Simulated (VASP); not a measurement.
# ZnO (P6_3mc) in VASP: single point with PBE

Aim: the single point of ZnO with PBE.

Everything below comes from runs of VASP 6.6.1. Logs are shortened: lines on timing, memory, paths and dates and some standing lists are left out, and cuts for length are marked.

## 1. The cell of the first run

The structure is hexagonal, space group P6_3mc (No. 186). The conventional cell has a = 3.280 Å, b = 3.280 Å, c = 5.294 Å, α = 90.00°, β = 90.00°, γ = 120.00°. Zn (site symmetry 3m) has 4 O at 2.00 to 2.01 Å within 2.6 Å. Within 2.6 Å of O (site symmetry 3m) lie 4 Zn at 2.00 to 2.01 Å.

## 2. Single point, PBE

File INCAR:

```
SYSTEM = ZnO
PREC = Accurate
ENCUT = 600
EDIFF = 1E-6
ISMEAR = 0
SIGMA = 0.01
LREAL = Auto
LASPH = .TRUE.
NELM = 120
ALGO = Normal
ISIF = 2
LWAVE = .FALSE.
LCHARG = .TRUE.
GGA = PE
LELF = .TRUE.
LVHAR = .TRUE.
NBANDS = 366
GGA_COMPAT = .FALSE.
```

File KPOINTS:

```
regular mesh
0
G
  1 1 1
  0 0 0
```

File POSCAR:

```
ZnO
1.0
    9.8397449750      0.0000000000      0.0000000000
   -4.9198724875      8.5214691151      0.0000000000
    0.0000000000      0.0000000000     10.5880969590
Zn O
36 36
Direct
    0.2222222222      0.1111111111      0.2503066027
    0.1111111111      0.2222222222      0.0003066027
    0.2222222222      0.1111111111      0.7503066027
    0.1111111111      0.2222222222      0.5003066027
    0.2222222222      0.4444444444      0.2503066027
    0.1111111111      0.5555555556      0.0003066027
    0.2222222222      0.4444444444      0.7503066027
    0.1111111111      0.5555555556      0.5003066027
    0.2222222222      0.7777777778      0.2503066027
    0.1111111111      0.8888888889      0.0003066027
    0.2222222222      0.7777777778      0.7503066027
    0.1111111111      0.8888888889      0.5003066027
    0.5555555556      0.1111111111      0.2503066027
    0.4444444444      0.2222222222      0.0003066027
    0.5555555556      0.1111111111      0.7503066027
    0.4444444444      0.2222222222      0.5003066027
    0.5555555556      0.4444444444      0.2503066027
    0.4444444444      0.5555555556      0.0003066027
    0.5555555556      0.4444444444      0.7503066027
    0.4444444444      0.5555555556      0.5003066027
    0.5555555556      0.7777777778      0.2503066027
    0.4444444444      0.8888888889      0.0003066027
    0.5555555556      0.7777777778      0.7503066027
    0.4444444444      0.8888888889      0.5003066027
    0.8888888889      0.1111111111      0.2503066027
    0.7777777778      0.2222222222      0.0003066027
    0.8888888889      0.1111111111      0.7503066027
    0.7777777778      0.2222222222      0.5003066027
    0.8888888889      0.4444444444      0.2503066027
    0.7777777778      0.5555555556      0.0003066027
    0.8888888889      0.4444444444      0.7503066027
    0.7777777778      0.5555555556      0.5003066027
    0.8888888889      0.7777777778      0.2503066027
    0.7777777778      0.8888888889      0.0003066027
    0.8888888889      0.7777777778      0.7503066027
    0.7777777778      0.8888888889      0.5003066027
    0.2222222222      0.1111111111      0.4398483973
    0.1111111111      0.2222222222      0.1898483973
    0.2222222222      0.1111111111      0.9398483973
    0.1111111111      0.2222222222      0.6898483973
    0.2222222222      0.4444444444      0.4398483973
    0.1111111111      0.5555555556      0.1898483973
    0.2222222222      0.4444444444      0.9398483973
    0.1111111111      0.5555555556      0.6898483973
    0.2222222222      0.7777777778      0.4398483973
    0.1111111111      0.8888888889      0.1898483973
    0.2222222222      0.7777777778      0.9398483973
    0.1111111111      0.8888888889      0.6898483973
    0.5555555556      0.1111111111      0.4398483973
    0.4444444444      0.2222222222      0.1898483973
    0.5555555556      0.1111111111      0.9398483973
    0.4444444444      0.2222222222      0.6898483973
    0.5555555556      0.4444444444      0.4398483973
    0.4444444444      0.5555555556      0.1898483973
    0.5555555556      0.4444444444      0.9398483973
    0.4444444444      0.5555555556      0.6898483973
    0.5555555556      0.7777777778      0.4398483973
    0.4444444444      0.8888888889      0.1898483973
    0.5555555556      0.7777777778      0.9398483973
    0.4444444444      0.8888888889      0.6898483973
    0.8888888889      0.1111111111      0.4398483973
    0.7777777778      0.2222222222      0.1898483973
    0.8888888889      0.1111111111      0.9398483973
    0.7777777778      0.2222222222      0.6898483973
    0.8888888889      0.4444444444      0.4398483973
    0.7777777778      0.5555555556      0.1898483973
    0.8888888889      0.4444444444      0.9398483973
    0.7777777778      0.5555555556      0.6898483973
    0.8888888889      0.7777777778      0.4398483973
    0.7777777778      0.8888888889      0.1898483973
    0.8888888889      0.7777777778      0.9398483973
    0.7777777778      0.8888888889      0.6898483973
```

Potentials or basis: VASP PAW PBE potentials, release 64 (Zn, O).

Launch:

```sh
$ cat potpaw_PBE.64/Zn/POTCAR potpaw_PBE.64/O/POTCAR > POTCAR
$ mpirun -np 1 vasp_gam > vasp.out
```

OUTCAR:

```text
SYSTEM = ZnO
   PREC = Accurate
   ENCUT = 600
   EDIFF = 1E-6
   ISMEAR = 0
   LREAL = Auto
   LASPH = .TRUE.
   NELM = 120
   ISIF = 2
   GGA = PE

 ion  position               nearest neighbor table
   1  0.222  0.111  0.250-  46 2.00  50 2.00  38 2.00  37 2.01
   2  0.111  0.222  0.000-  43 2.00  39 2.00  63 2.00  38 2.01
   3  0.222  0.111  0.750-  48 2.00  52 2.00  40 2.00  39 2.01
   4  0.111  0.222  0.500-  41 2.00  37 2.00  61 2.00  40 2.01
   5  0.222  0.444  0.250-  38 2.00  54 2.00  42 2.00  41 2.01
   6  0.111  0.556  0.000-  47 2.00  67 2.00  43 2.00  42 2.01
[... 73 lines left out ...]
 A1 = (   9.8397449750,   0.0000000000,   0.0000000000)
 A2 = (  -4.9198724875,   8.5214691151,   0.0000000000)
 A3 = (   0.0000000000,   0.0000000000,  10.5880969590)

Analysis of symmetry for initial positions (statically):
=====================================================================
 Subroutine PRICEL returns following result:

  LATTYP: Found a hexagonal cell.
 ALAT       =     3.2799149913
 C/A-ratio  =     1.6140810032

  Lattice vectors:

 A1 = (   3.2799149913,   0.0000000000,   0.0000000000)
 A2 = (  -1.6399574957,   2.8404897047,   0.0000000000)
 A3 = (   0.0000000000,   0.0000000000,   5.2940484795)

  18 primitive cells build up your supercell.

 Routine SETGRP: Setting up the symmetry group for a
 hexagonal supercell.

 Subroutine GETGRP returns: Found 12 space group operations
 (whereof  6 operations were pure point group operations)
 out of a pool of 24 trial point group operations.

The static configuration has the point symmetry C_3v.
 The point group associated with its full space group is C_6v.

Analysis of symmetry for dynamics (positions and initial velocities):
=====================================================================
 Subroutine PRICEL returns following result:

  LATTYP: Found a hexagonal cell.
 ALAT       =     3.2799149913
 C/A-ratio  =     1.6140810032

  Lattice vectors:

 A1 = (   3.2799149913,   0.0000000000,   0.0000000000)
 A2 = (  -1.6399574957,   2.8404897047,   0.0000000000)
 A3 = (   0.0000000000,   0.0000000000,   5.2940484795)

  18 primitive cells build up your supercell.

 Routine SETGRP: Setting up the symmetry group for a
 hexagonal supercell.

 Subroutine GETGRP returns: Found 12 space group operations
 (whereof  6 operations were pure point group operations)
 out of a pool of 24 trial point group operations.
[... 85 lines left out ...]
   NSW    =      0    number of steps for IOM
   IBRION =     -1    ionic relax: 0-MD 1-quasi-New 2-CG
   NFREE  =      0    steps in history (QN), initial steepest desc. (CG)
   ISIF   =      2    stress and relaxation
   ISYM   =      2    0-nonsym 1-usesym 2-fastsym
   POTIM  = 0.5000    time-step for ionic-motion
   TEBEG  =    0.0;   TEEND  =   0.0 temperature during run
   PSTRESS=    0.0 pullay stress
   NELECT =     648.0000    total number of electrons
   NUPDOWN=      -1.0000    fix difference up-down
   EMIN   =  10.00;   EMAX   =-10.00  energy-range for DOS
   EFERMI =   0.00;   METHOD = LEGACY
   ISMEAR =     0;   SIGMA  =   0.01  broadening in eV -4-tet -1-fermi 0-gaus
   EFERMI_NEDOS =   21; number of points for ismear=-14 and -15
   IALGO  =     38    algorithm
   IMIX   =      4    mixing-type and parameters
     AMIX     =   0.40;   BMIX     =  1.00
     AMIX_MAG =   1.60;   BMIX_MAG =  1.00
  volume/ion in A,a.u.               =      12.33        83.21
  Fermi-wavevector in a.u.,A,eV,Ry     =   1.473990  2.785436 29.560635  2.172645
  Thomas-Fermi vector in A             =   2.588816
   LORBIT       =      0    0 simple, 1 ext, 2 COOP (PROOUT), +10 PAW based schemes
   GGA     = PE    functional components
   LHFCALC =     F    Hartree Fock is set to
   AEXX    =    0.0000 exact exchange contribution
   IVDW    =     0    specifies the selected vdW correction
   LEPSILON=     F    determine dielectric tensor
   LRPA    =     F    only Hartree local field effects (RPA)
 non-spin polarized calculation
 Gauss-broadening in eV      SIGMA  =   0.01
  energy-cutoff  :      600.00
  volume of cell :      887.80
 maximum number of plane-waves:     14812
 NGX is ok and might be reduce to    80

 number of electron     648.0000233 magnetization

 Free energy of the ion-electron system (eV)
  ---------------------------------------------------
  ext. energy  EPLUGINS =         0.00000000
  ---------------------------------------------------
  free energy    TOTEN  =      -319.36496366 eV

  energy without entropy =     -319.36496366  energy(sigma->0) =     -319.36496366

 E-fermi :   1.0233     XC(G=0): -10.7070

 val. band max:        0.9440453286   @ k =   0.0000   0.0000   0.0000
 cond. band min:       1.6427656221   @ k =   0.0000   0.0000   0.0000
 fundamental gap:      0.6987202935
 Fermi energy:         1.0232519270

 k-point     1 :       0.0000    0.0000    0.0000
  band No.  band energies     occupation
      1     -16.8685      2.00000
      2     -16.5419      2.00000
      3     -16.5419      2.00000
      4     -16.4233      2.00000
      5     -16.4233      2.00000
      6     -16.4233      2.00000
[... 328 lines left out ...]
    335       6.0985      0.00000
    336       6.0985      0.00000
 [bands above 336 left out]

------------------------ aborting loop because EDIFF is reached ----------------------------------------

  FORCE on cell =-STRESS in cart. coord.  units (eV):
  Direction    XX          YY          ZZ          XY          YZ          ZX
  --------------------------------------------------------------------------------------
  -------------------------------------------------------------------------------------
  Total        7.0129596      7.0129596      0.5916382      0.0000000      0.0000000      0.0000000
  in kB       12.6559775     12.6559775      1.0677032      0.0000000      0.0000000      0.0000000
  external PRESSURE =       8.7932194 kB  Pullay stress =       0.0000000 kB

 VOLUME and BASIS-vectors are now :
 -----------------------------------------------------------------------------
  energy-cutoff  :      600.00
  volume of cell :      887.80
      direct lattice vectors                 reciprocal lattice vectors
     9.839744975  0.000000000  0.000000000     0.101628650  0.058675329  0.000000000
    -4.919872488  8.521469115  0.000000000     0.000000000  0.117350657  0.000000000
     0.000000000  0.000000000 10.588096959     0.000000000  0.000000000  0.094445678

 POSITION                                       TOTAL-FORCE (eV/Angst)
 -----------------------------------------------------------------------------------
      1.63996      0.94683      2.65027         0.000000      0.000000      0.017511
      0.00000      1.89366      0.00325         0.000000     -0.000000      0.017511
      1.63996      0.94683      7.94432         0.000000      0.000000      0.017511
      0.00000      1.89366      5.29729        -0.000000     -0.000000      0.017511
      0.00000      3.78732      2.65027         0.000000     -0.000000      0.017511
     -1.63996      4.73415      0.00325        -0.000000     -0.000000      0.017511
[... 64 lines left out ...]
      4.91987      6.62781      9.95121        -0.000000     -0.000000     -0.017511
      3.27991      7.57464      7.30418        -0.000000      0.000000     -0.017511
 -----------------------------------------------------------------------------------
    total drift:                               -0.000000      0.000000     -0.027877

  FREE ENERGIE OF THE ION-ELECTRON SYSTEM (eV)
  ---------------------------------------------------
  free  energy   TOTEN  =      -319.3649636557 eV

  energy  without entropy=     -319.3649636557  energy(sigma->0) =     -319.36496366
```

Wall time 30 min (1 thread of Intel Xeon 8259CL, shared host); peak memory 1.1 GiB.

Results:

- Free energy: -319.3650 eV
- Pressure: 0.9 GPa
- Largest force: 0.018 eV/Å
- Band gap on the k mesh: 0.70 eV

Forces in eV/Å, atoms in the order of the input:
```
Zn   0.000  0.000  0.018
Zn   0.000  0.000  0.018
Zn   0.000  0.000  0.018
Zn   0.000  0.000  0.018
Zn   0.000  0.000  0.018
Zn   0.000  0.000  0.018
Zn   0.000  0.000  0.018
Zn   0.000  0.000  0.018
Zn   0.000  0.000  0.018
Zn   0.000  0.000  0.018
Zn   0.000  0.000  0.018
Zn   0.000  0.000  0.018
Zn   0.000  0.000  0.018
Zn   0.000  0.000  0.018
Zn   0.000  0.000  0.018
Zn   0.000  0.000  0.018
Zn   0.000  0.000  0.018
Zn   0.000  0.000  0.018
Zn   0.000  0.000  0.018
Zn   0.000  0.000  0.018
Zn   0.000  0.000  0.018
Zn   0.000  0.000  0.018
Zn   0.000  0.000  0.018
Zn   0.000  0.000  0.018
Zn   0.000  0.000  0.018
Zn   0.000  0.000  0.018
Zn   0.000  0.000  0.018
Zn   0.000  0.000  0.018
Zn   0.000  0.000  0.018
Zn   0.000  0.000  0.018
Zn   0.000  0.000  0.018
Zn   0.000  0.000  0.018
Zn   0.000  0.000  0.018
Zn   0.000  0.000  0.018
Zn   0.000  0.000  0.018
Zn   0.000  0.000  0.018
O    0.000  0.000 -0.018
O    0.000  0.000 -0.018
O    0.000  0.000 -0.018
O    0.000  0.000 -0.018
O    0.000  0.000 -0.018
O    0.000  0.000 -0.018
O    0.000  0.000 -0.018
O    0.000  0.000 -0.018
O    0.000  0.000 -0.018
O    0.000  0.000 -0.018
O    0.000  0.000 -0.018
O    0.000  0.000 -0.018
O    0.000  0.000 -0.018
O    0.000  0.000 -0.018
O    0.000  0.000 -0.018
O    0.000  0.000 -0.018
O    0.000  0.000 -0.018
O    0.000  0.000 -0.018
O    0.000  0.000 -0.018
O    0.000  0.000 -0.018
O    0.000  0.000 -0.018
O    0.000  0.000 -0.018
O    0.000  0.000 -0.018
O    0.000  0.000 -0.018
O    0.000  0.000 -0.018
O    0.000  0.000 -0.018
O    0.000  0.000 -0.018
O    0.000  0.000 -0.018
O    0.000  0.000 -0.018
O    0.000  0.000 -0.018
O    0.000  0.000 -0.018
O    0.000  0.000 -0.018
O    0.000  0.000 -0.018
O    0.000  0.000 -0.018
O    0.000  0.000 -0.018
O    0.000  0.000 -0.018
```

Caveat: the k points lie up to 0.74 Å⁻¹ apart; semilocal functionals underestimate gaps, and a narrow one can read as zero. A k mesh can miss the band edges.
